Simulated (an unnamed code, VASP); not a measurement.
## Two plane-wave programs on Ti4C5

File INCAR:

```
SYSTEM = Ti4C5
PREC = Accurate
ENCUT = 520
EDIFF = 1E-6
ISMEAR = 0
SIGMA = 0.1
LREAL = .False.
LASPH = .True.
NELM = 120
ALGO = Normal
ISIF = 2
LWAVE = .False.
LCHARG = .False.
LDIPOL = .True.
IDIPOL = 3
DIPOL = 0.5 0.5 0.483
GGA = PS
NBANDS = 44
GGA_COMPAT = .False.
NELMDL = -8
```

Contents of KPOINTS:

```
Automatic mesh
0
Gamma
  12 12 1
  0 0 0
```

Contents of POSCAR:

```
Ti4C5
1.0
    3.0603581490      0.0000000000      0.0000000000
   -1.5301790745      2.6503479017      0.0000000000
    0.0000000000      0.0000000000     27.7457018777
C Ti
5 4
Direct
    0.3333333333      0.6666666667      0.3063537566
    0.0000000000      0.0000000000      0.3964135423
    0.6666666667      0.3333333333      0.4864946017
    0.3333333333      0.6666666667      0.5792580209
    0.6666666667      0.8333333334      0.6415865543
    0.6666666667      0.3333333333      0.3513836495
    0.3333333333      0.6666666667      0.4414434351
    0.0000000000      0.0000000000      0.5295768640
    0.6666666667      0.3333333333      0.6163519840
```

Input for the unnamed code:

```yaml
crystal:
  lattice:
    - [3.060358149, 0.0, 0.0]
    - [-1.5301790745, 2.6503479017, 0.0]
    - [0.0, 0.0, 27.7457018777]
  atoms:
    - { symbol: C, position: [0.3333333333, 0.6666666667, 0.3063537566] }
    - { symbol: Ti, position: [0.6666666667, 0.3333333333, 0.3513836495] }
    - { symbol: C, position: [0.0, 0.0, 0.3964135423] }
    - { symbol: Ti, position: [0.3333333333, 0.6666666667, 0.4414434351] }
    - { symbol: C, position: [0.6666666667, 0.3333333333, 0.4864946017] }
    - { symbol: Ti, position: [0.0, 0.0, 0.529576864] }
    - { symbol: C, position: [0.3333333333, 0.6666666667, 0.5792580209] }
    - { symbol: Ti, position: [0.6666666667, 0.3333333333, 0.616351984] }
    - { symbol: C, position: [0.6666666667, 0.8333333334, 0.6415865543] }
kpoints:
  mp_grid: { grid: [12, 12, 1] }
hamiltonian:
  xc: pbesol
scf:
  occupations: { method: gaussian, width: 0.1 }
output:
  forces: true
  eigenvalues: true
  stress: true
efield:
  axis: 3
  dipole_correction: true
  ramp_width: 0.04
```

Alike in both runs: task single point; functional PBEsol; k mesh 12 × 12 × 1; occupations gaussian, width 0.1 eV; no spin polarisation.

```csv
,VASP,unnamed code
version,VASP 6.6.1,unnamed code
potentials or method,"VASP PAW PBE potentials, release 64 (C, Ti_sv)","scalar-relativistic, plane waves, PAW"
plane-wave cutoff (eV),520,420
valence electrons in the cell,68,68
```

|  | VASP | unnamed code | unnamed code less VASP |
| --- | --- | --- | --- |
| gap on the k mesh at the Fermi level (eV) | none | none | - |
| rms of the force components (eV/Å) | 1.640 | 1.640 | -0.0002 |

VASP's potentials were made for PBE, not for PBEsol. A gap of «none» marks a metal or a gap that the smearing closes. The functional is the same, so the differences come from potentials, cutoffs and numerics.

How long it took:

|  | unnamed code | VASP |
| --- | --- | --- |
| wall time | 20 s | not given |
| run on | 2 threads | 1 core |
| processor | Arm Neoverse V2 | virtual AMD Turin |
| launch command | `dft run input.yaml --threads 2 --pin off --max-ram 5120MiB --backend cpu --events-out ev --progress --plain --runs-dir out` | `mpirun -np 1 vasp_std > vasp.out` |

Each time is that of a single run on a host shared with other jobs, which can slow it. A time includes anything else that the run computed. The unnamed code was a development build.
